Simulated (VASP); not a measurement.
# Al5Ga3N8 (Cm) in VASP: single point with PBEsol

Aim: the single point of Al5Ga3N8 with PBEsol.

Program: VASP 6.6.1. These are calculated values, not measurements. Logs are shortened: lines on timing, memory, paths and dates and some standing lists are left out, and cuts for length are marked.

**1. The cell of the first run**

The structure is monoclinic, space group Cm (No. 8). The conventional cell has a = 10.867 Å, b = 6.276 Å, c = 5.069 Å, α = 90.00°, β = 90.04°, γ = 90.00°. Within 2.5 Å of Al (site symmetry 1) lie 4 N at 1.89 to 1.91 Å. Al (site symmetry m) has 4 N at 1.89 to 1.91 Å within 2.5 Å. Within 2.5 Å of Al (site symmetry m) lie 4 N at 1.88 to 1.90 Å. Within 2.5 Å of Al (site symmetry m) lie 4 N at 1.89 to 1.91 Å. Within 2.6 Å of Ga (site symmetry m) lie 4 N at 1.94 to 1.95 Å. Ga (site symmetry 1) has 4 N at 1.93 to 1.95 Å within 2.6 Å. Within 2.5 Å of N (site symmetry 1) lie 3 Al at 1.90 to 1.91 Å and 1 Ga at 1.95 Å. N (site symmetry m) has 2 Al at 1.89 to 1.90 Å and 2 Ga at 1.94 Å within 2.5 Å.

**2. Single point, PBEsol, non-collinear spin, zero start, spin-orbit coupling**

The input, INCAR:

```
PREC     = Accurate       # precision mode
ENCUT    = 520            # plane-wave cutoff, eV
EDIFF    = 1E-7           # SCF threshold, eV
ISMEAR   = 0              # smearing method
SIGMA    = 0.02           # smearing width, eV
LREAL    = Auto         
LASPH    = True           # aspherical terms in the spheres
NELM     = 150            # most SCF steps
ALGO     = Normal         # electronic algorithm
ISIF     = 2              # what is computed and relaxed
LWAVE    = False          # write WAVECAR
LCHARG   = False          # write CHGCAR
MAGMOM   = 0 0 0 0 0 0 0 0 0 0 0 0 0 0 0 0 0 0 0 0 0 0 0 0 0 0 0 0 0 0 0 0 0 0 0 0 0 0 0 0 0 0 0 0 0 0 0 0 # initial moments
LORBIT   = 11             # projections on sites
LSORBIT  = True           # spin-orbit coupling
GGA_COMPAT= False        
LORBMOM  = True         
GGA      = PS             # functional
NBANDS   = 120            # bands
KPAR     = 8
```

The input, KPOINTS:

```
Automatic mesh
0
Gamma
  6 4 4
```

The input, POSCAR:

```
Al5Ga3N8
1.0
    0.0014265609      0.0008236253     -5.0689100711
    3.1368721409      5.4342688891     -0.0017563632
    3.1377788385     -5.4347923712      0.0000000000
Al Ga N
5 3 8
Direct
    0.0027159156      0.1685320249      0.3338629304
    0.0027159156      0.1685320249      0.8346690945
    0.0025790415      0.6644851692      0.3322425846
    0.5021771383      0.3310536693      0.6655268347
    0.5024469695      0.3327807500      0.1663903750
    0.0015709650      0.6649485213      0.8324742607
    0.5013265589      0.8347894431      0.6661020023
    0.5013265589      0.8347894431      0.1686874407
    0.6265815827      0.1740821702      0.3367398125
    0.6265815827      0.1740821702      0.8373423577
    0.6284462362      0.6593423278      0.3296711639
    0.6172592651      0.6601170941      0.8300585471
    0.1270897583      0.3255495525      0.6627747763
    0.1251867898      0.3328393028      0.1664196514
    0.1159978610      0.8370381683      0.6634005808
    0.1159978610      0.8370381683      0.1736375876
```

Potentials or basis: VASP PAW PBE potentials, release 64 (Al, Ga_d, N).

Launch:

```
> cat potpaw_PBE.64/Al/POTCAR potpaw_PBE.64/Ga_d/POTCAR potpaw_PBE.64/N/POTCAR > POTCAR
> mpirun -np 8 vasp_ncl > vasp.out
```

OUTCAR:

```text
PREC = Accurate
   ENCUT = 520
   EDIFF = 1E-7
   ISMEAR = 0
   LREAL = Auto
   LASPH = True
   NELM = 150
   ISIF = 2
   LORBIT = 11
   LSORBIT = True
   GGA = PS

 ion  position               nearest neighbor table
   1  0.003  0.169  0.334-  16 1.89  13 1.90   9 1.91  14 1.91   4 3.11   5 3.11   8 3.11   5 3.11
                             4 3.11   3 3.12   6 3.12   8 3.12   2 3.13   2 3.14   3 3.16
   2  0.003  0.169  0.835-  15 1.89  13 1.90  10 1.91  14 1.91   4 3.11   5 3.11   7 3.11   5 3.11
                             4 3.11   3 3.12   6 3.12   7 3.12   1 3.13   1 3.14   3 3.16
   3  0.003  0.664  0.332-  16 1.89  15 1.89  11 1.90  14 1.91   5 3.11   5 3.11   7 3.11   8 3.11
                             2 3.12   1 3.12   7 3.12   8 3.12   6 3.14   6 3.14   2 3.16   1 3.16
   4  0.502  0.331  0.666-  12 1.88  10 1.90   9 1.90  13 1.90   2 3.11   1 3.11   2 3.11   1 3.11
                             6 3.12   7 3.12   8 3.12   6 3.12   5 3.14   5 3.14
   5  0.502  0.333  0.166-  11 1.89  10 1.90   9 1.90  14 1.91   3 3.11   1 3.11   2 3.11   2 3.11
                             1 3.11   3 3.11   8 3.13   7 3.13   4 3.14   4 3.14   7 3.14   8 3.14
   6  0.002  0.665  0.832-  15 1.94  16 1.94  12 1.95  13 1.95   4 3.12   4 3.12   2 3.12   1 3.12
                             3 3.14   3 3.14
   7  0.501  0.835  0.666-  12 1.93  11 1.94  10 1.95  15 1.95   2 3.11   3 3.11   4 3.12   3 3.12
                             2 3.12   5 3.13   5 3.14
   8  0.501  0.835  0.169-  12 1.93  11 1.94   9 1.95  16 1.95   1 3.11   3 3.11   4 3.12   3 3.12
                             1 3.12   5 3.13   5 3.14
   9  0.627  0.174  0.337-   4 1.90   5 1.90   1 1.91   8 1.95
  10  0.627  0.174  0.837-   4 1.90   5 1.90   2 1.91   7 1.95
  11  0.628  0.659  0.330-   5 1.89   3 1.90   7 1.94   8 1.94
  12  0.617  0.660  0.830-   4 1.88   8 1.93   7 1.93   6 1.95
  13  0.127  0.326  0.663-   2 1.90   1 1.90   4 1.90   6 1.95
  14  0.125  0.333  0.166-   3 1.91   1 1.91   2 1.91   5 1.91
  15  0.116  0.837  0.663-   3 1.89   2 1.89   6 1.94   7 1.95
  16  0.116  0.837  0.174-   3 1.89   1 1.89   6 1.94   8 1.95

  LATTYP: Found a base centered monoclinic cell.
 ALAT       =    10.8674913817
 B/A-ratio  =     0.5774614818
 C/A-ratio  =     0.4664287425
 COS(beta)  =    -0.0006482038

  Lattice vectors:

 A1 = (  -3.1368721409,  -5.4342688891,   0.0017563632)
 A2 = (  -6.2746509794,   0.0005234821,   0.0017563632)
 A3 = (   0.0014265609,   0.0008236253,  -5.0689100711)

Analysis of symmetry for initial positions (statically):
=====================================================================
 Subroutine PRICEL returns:
 Original cell was already a primitive cell.

 Routine SETGRP: Setting up the symmetry group for a
 base centered monoclinic supercell.

 Subroutine GETGRP returns: Found  2 space group operations
 (whereof  2 operations were pure point group operations)
 out of a pool of  4 trial point group operations.

The static configuration has the point symmetry C_1h.

Analysis of symmetry for dynamics (positions and initial velocities):
=====================================================================
 Subroutine PRICEL returns:
 Original cell was already a primitive cell.

 Routine SETGRP: Setting up the symmetry group for a
 base centered monoclinic supercell.

 Subroutine GETGRP returns: Found  2 space group operations
 (whereof  2 operations were pure point group operations)
 out of a pool of  4 trial point group operations.

The dynamic configuration has the point symmetry C_1h.

Analysis of structural, dynamic, and magnetic symmetry:
=====================================================================
 Subroutine PRICEL returns:
 Original cell was already a primitive cell.

 Routine SETGRP: Setting up the symmetry group for a
 base centered monoclinic supercell.

 Subroutine GETGRP returns: Found  2 space group operations
 (whereof  2 operations were pure point group operations)
 out of a pool of  4 trial point group operations.

The overall configuration has the point symmetry C_1h.

 Subroutine INISYM returns: Found  2 space group operations
 (whereof  2 operations are pure point group operations),
 and found     1 'primitive' translations

----------------------------------------------------------------------------------------

                                     Primitive cell

  volume of cell :     172.8487

  direct lattice vectors                    reciprocal lattice vectors
     0.001426561  0.000823625 -5.068910071    -0.000055224 -0.000031884 -0.197281090
[... 2805 lines left out ...]
  energy-cutoff  :      520.00
  volume of cell :      172.85
      direct lattice vectors                 reciprocal lattice vectors
     0.001426561  0.000823625 -5.068910071    -0.000055224 -0.000031884 -0.197281090
     3.136872141  5.434268889 -0.001756363     0.159379108  0.092017571  0.000059806
     3.137778839 -5.434792371  0.000000000     0.159363748 -0.091990967  0.000029903

 POSITION                                       TOTAL-FORCE (eV/Angst)
 -----------------------------------------------------------------------------------
      1.57626     -0.89863     -0.01406        -0.001480     -0.000109      0.000464
      3.14767     -3.62040     -0.01406        -0.000834     -0.001228      0.000464
      3.12691      1.80532     -0.01424         0.001713      0.000989      0.004045
      3.12747     -1.81755     -2.54607         0.002650      0.001530      0.003439
      1.56670      0.90454     -2.54744        -0.001850     -0.001068      0.003215
      4.69798     -0.91081     -0.00913         0.004140      0.002390      0.003336
[... 8 lines left out ...]
      4.70745      0.94334     -0.58945        -0.000126     -0.011945     -0.006099
      3.17068      3.60510     -0.58945        -0.010407      0.005863     -0.006099
 -----------------------------------------------------------------------------------
    total drift:                                0.003951      0.002281      0.019810

  FREE ENERGIE OF THE ION-ELECTRON SYSTEM (eV)
  ---------------------------------------------------
  free  energy   TOTEN  =      -117.6260698404 eV

  energy  without entropy=     -117.6260698404  energy(sigma->0) =     -117.62606984

 orbital moment (x)

 # of ion     p       d       tot
 ----------------------------------------
  1        -0.000   0.000  -0.000
  2         0.000   0.000   0.000
  3         0.000   0.000   0.000
  4        -0.000   0.000  -0.000
  5         0.000   0.000   0.000
  6         0.000   0.000   0.000
[... 8 lines left out ...]
 15         0.000   0.000   0.000
 16        -0.000   0.000  -0.000
 ----------------------------------------
            0.000   0.000   0.000

 orbital moment (y)

 # of ion     p       d       tot
 ----------------------------------------
  1        -0.000   0.000  -0.000
  2        -0.000   0.000  -0.000
  3        -0.000   0.000  -0.000
  4         0.000   0.000   0.000
  5        -0.000   0.000  -0.000
  6        -0.000  -0.000  -0.000
[... 8 lines left out ...]
 15         0.000   0.000   0.000
 16        -0.000   0.000  -0.000
 ----------------------------------------
           -0.000  -0.000  -0.000

 orbital moment (z)

 # of ion     p       d       tot
 ----------------------------------------
  1        -0.000   0.000  -0.000
  2         0.000   0.000   0.000
  3         0.000   0.000   0.000
  4         0.000   0.000   0.000
  5         0.000   0.000   0.000
  6         0.000  -0.000   0.000
[... 8 lines left out ...]
 15         0.000   0.000   0.000
 16        -0.000   0.000  -0.000
 ----------------------------------------
           -0.000  -0.000  -0.000

 Spin-Orbit-Coupling matrix elements

 Ion:    1  E_soc:     -0.0000986
 l=   1
     0.0000000    -0.0000167    -0.0000166
    -0.0000167     0.0000000    -0.0000160
    -0.0000166    -0.0000160     0.0000000
 l=   2
     0.0000000     0.0000000     0.0000000     0.0000000     0.0000000
     0.0000000     0.0000000     0.0000000     0.0000000     0.0000000
     0.0000000     0.0000000     0.0000000     0.0000000     0.0000000
     0.0000000     0.0000000     0.0000000     0.0000000     0.0000000
     0.0000000     0.0000000     0.0000000     0.0000000     0.0000000
 l=   3
     0.0000000     0.0000000     0.0000000     0.0000000     0.0000000     0.0000000     0.0000000
     0.0000000     0.0000000     0.0000000     0.0000000     0.0000000     0.0000000     0.0000000
     0.0000000     0.0000000     0.0000000     0.0000000     0.0000000     0.0000000     0.0000000
     0.0000000     0.0000000     0.0000000     0.0000000     0.0000000     0.0000000     0.0000000
[... 289 lines left out ...]
 l=   2
     0.0000000     0.0000000     0.0000000     0.0000000     0.0000000
     0.0000000     0.0000000     0.0000000     0.0000000     0.0000000
     0.0000000     0.0000000     0.0000000     0.0000000     0.0000000
     0.0000000     0.0000000     0.0000000     0.0000000     0.0000000
     0.0000000     0.0000000     0.0000000     0.0000000     0.0000000
 l=   3
     0.0000000     0.0000000     0.0000000     0.0000000     0.0000000     0.0000000     0.0000000
     0.0000000     0.0000000     0.0000000     0.0000000     0.0000000     0.0000000     0.0000000
     0.0000000     0.0000000     0.0000000     0.0000000     0.0000000     0.0000000     0.0000000
     0.0000000     0.0000000     0.0000000     0.0000000     0.0000000     0.0000000     0.0000000
     0.0000000     0.0000000     0.0000000     0.0000000     0.0000000     0.0000000     0.0000000
     0.0000000     0.0000000     0.0000000     0.0000000     0.0000000     0.0000000     0.0000000
     0.0000000     0.0000000     0.0000000     0.0000000     0.0000000     0.0000000     0.0000000

 total charge

# of ion       s       p       d       tot
------------------------------------------
    1        0.369   0.436   0.000   0.805
    2        0.369   0.436   0.000   0.805
    3        0.370   0.440   0.000   0.810
    4        0.371   0.442   0.000   0.813
    5        0.370   0.438   0.000   0.808
    6        0.786   0.916  10.188  11.891
[... 8 lines left out ...]
   15        1.217   2.572   0.000   3.789
   16        1.217   2.572   0.000   3.789
--------------------------------------------------
tot         13.945  25.611  30.572  70.127

 magnetization (x)

# of ion       s       p       d       tot
------------------------------------------
    1       -0.000  -0.000   0.000  -0.000
    2       -0.000   0.000   0.000  -0.000
    3       -0.000  -0.000   0.000  -0.000
    4       -0.000  -0.000   0.000  -0.000
    5        0.000   0.000   0.000   0.000
    6        0.000   0.000   0.000   0.000
[... 8 lines left out ...]
   15       -0.000  -0.000   0.000  -0.000
   16        0.000   0.000   0.000   0.000
--------------------------------------------------
tot          0.000  -0.000  -0.000   0.000

 magnetization (y)

# of ion       s       p       d       tot
------------------------------------------
    1        0.000  -0.000   0.000   0.000
    2        0.000  -0.000   0.000   0.000
    3        0.000   0.000   0.000   0.000
    4        0.000   0.000   0.000   0.000
    5       -0.000  -0.000   0.000  -0.000
    6       -0.000  -0.000  -0.000  -0.000
[... 8 lines left out ...]
   15       -0.000  -0.000   0.000  -0.000
   16        0.000   0.000   0.000   0.000
--------------------------------------------------
tot         -0.000   0.000   0.000  -0.000

 magnetization (z)

# of ion       s       p       d       tot
------------------------------------------
    1        0.000   0.000   0.000   0.000
    2       -0.000  -0.000   0.000  -0.000
    3        0.000   0.000   0.000   0.000
    4        0.000   0.000   0.000   0.000
    5        0.000   0.000   0.000   0.000
    6        0.000   0.000   0.000   0.000
[... 8 lines left out ...]
   15        0.000   0.000   0.000   0.000
   16       -0.000  -0.000   0.000  -0.000
--------------------------------------------------
tot          0.000   0.000   0.000   0.000
```

Run time: 18 min. Hardware: 8 MPI ranks of Intel Xeon 6975P-C (Granite Rapids), shared host; peak memory 1.7 GiB.

What came out:

| Quantity | Value |
| --- | --- |
| Free energy | -117.6261 eV |
| Pressure | -0.1 GPa |
| Largest force | 0.015 eV/Å |
| Net moment | 0.00 μB per cell |
| Valence electrons inside the program's atomic spheres | Al 0.81; Ga 11.89, 11.90 (each value once); N 3.81, 3.79, 3.77, 3.82 (each value once) |

Forces on the atoms (eV/Å):
```
Al  -0.001  0.000  0.000
Al  -0.001 -0.001  0.000
Al   0.002  0.001  0.004
Al   0.003  0.002  0.003
Al  -0.002 -0.001  0.003
Ga   0.004  0.002  0.003
Ga  -0.003 -0.004 -0.002
Ga  -0.005  0.000 -0.002
N   -0.007 -0.004  0.002
N   -0.007 -0.004  0.002
N    0.011  0.006  0.004
N    0.013  0.007 -0.004
N    0.006  0.003 -0.002
N   -0.001 -0.001 -0.002
N    0.000 -0.012 -0.006
N   -0.010  0.006 -0.006
```

Moments on the atoms (μB; x, y, z):
```
Al  0.00 0.00 0.00
Al  0.00 0.00 0.00
Al  0.00 0.00 0.00
Al  0.00 0.00 0.00
Al  0.00 0.00 0.00
Ga  0.00 0.00 0.00
Ga  0.00 0.00 0.00
Ga  0.00 0.00 0.00
N   0.00 0.00 0.00
N   0.00 0.00 0.00
N   0.00 0.00 0.00
N   0.00 0.00 0.00
N   0.00 0.00 0.00
N   0.00 0.00 0.00
N   0.00 0.00 0.00
N   0.00 0.00 0.00
```

Caveat: the PAW data sets were made with another functional, which shifts forces and pressure a little.
